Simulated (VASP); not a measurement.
A run of VASP 6.6.1:

Contents of INCAR:

```
ALGO = Normal ; EDIFF = 1E-6
ENCUT = 500 ; GGA = PE
GGA_COMPAT = F ; ISIF = 2
ISMEAR = 0 ; LASPH = T
LCHARG = F ; LREAL = F
LWAVE = F ; NBANDS = 23
NELM = 120 ; PREC = Accurate
SIGMA = 0.2
```

KPOINTS

```
k-points
0
Gamma
  5 5 5
```

File POSCAR:

```
Rb2Ge
1.0
   -3.2956083460      3.2956083460      3.8065119403
    3.2956083460     -3.2956083460      3.8065119403
    3.2956083460      3.2956083460     -3.8065119403
Rb Ge
2 1
Direct
    0.5000000000      0.0000000000      0.5000000000
    0.0000000000      0.5000000000      0.5000000000
    0.0000000000      0.0000000000      0.0000000000
```

Potentials or basis: VASP PAW PBE potentials, release 64 (Rb_sv, Ge_d).

Command:

```console
$ cat potpaw_PBE.64/Rb_sv/POTCAR potpaw_PBE.64/Ge_d/POTCAR > POTCAR
$ mpirun -np 1 vasp_std > vasp.out
```

Hardware: 1 thread of Intel Xeon 8481C, with other jobs on the host.

Task: How long does it take, and how much memory?

Result: Run time: 89 s on 1 thread of Intel Xeon 8481C (shared host), peak memory 0.33 GiB. Counts: scf iterations 14, k points 18.
